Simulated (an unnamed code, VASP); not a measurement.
## Two plane-wave programs on SiNi3

```xyz
16
Lattice="-3.5365 3.6125 3.4671 3.4851 -3.6722 3.4754 3.4950 3.6306 -3.5268" Properties=species:S:1:pos:R:3 pbc="T T T"
Si   -0.1463    3.5915    3.3321
Si    0.1001   -0.2177    0.1179
Si    0.0657    1.7634    5.1392
Si    5.1519    2.0231    0.0305
Ni    3.5195   -0.0918    3.4327
Ni   -0.1095   -0.0286    3.4543
Ni    3.4513    1.7643    1.6715
Ni    3.5020    1.7657   -1.7140
Ni   -0.0428    1.7811    1.6645
Ni    1.8195    3.7294    1.9333
Ni    5.1703    0.0143    1.4932
Ni    1.7908   -0.0640    1.7189
Ni    1.6453   -0.0380    5.2342
Ni    1.6775    1.7278    3.4300
Ni    1.6681    1.7871   -0.0261
Ni   -1.7135    1.7693    3.4914
```

Alike in both runs: functional PBE; k mesh 3 × 3 × 3; occupations gaussian, width 0.1 eV; no spin polarisation.

The unnamed code relaxed the structure, and its values are those at the end. VASP's run is a single point on that final structure, the one shown.

|  | VASP | unnamed code |
| --- | --- | --- |
| version | VASP 6.6.1 | unnamed code |
| potentials or method | VASP PAW PBE potentials, release 64 (Si, Ni) | scalar-relativistic, plane waves, PAW |
| plane-wave cutoff (eV) | 520 | 420 |
| valence electrons in the cell | 136 | 232 |

|  | VASP | unnamed code | unnamed code less VASP |
| --- | --- | --- | --- |
| gap on the k mesh at the Fermi level (eV) | none | none | - |
| pressure (GPa) | 0.2 | 0.1 | -0.08 |
| rms of the force components (eV/Å) | 0.011 | 0.010 | -0.0011 |

A gap of «none» marks a metal or a gap that the smearing closes. With one functional, cell and mesh, what is left measures potentials, basis and numerics. VASP's potentials hold 136 valence electrons a cell and the unnamed code's 232, so a difference there can come from the potentials and not from the codes.

The k mesh is coarse, so the values compare programs but aren't converged.

Run times:

- unnamed code: 97 s of wall time on 4 threads of an Arm Neoverse V1, started by `dft run input.yaml --threads 4 --pin off --max-ram 9216MiB --backend cpu --events-out ev --progress --plain --runs-dir out`.

Each time is that of a single run on a host shared with other jobs, which can slow it. The unnamed code's time covers its whole relaxation, of 6 steps. The unnamed code was a development build.
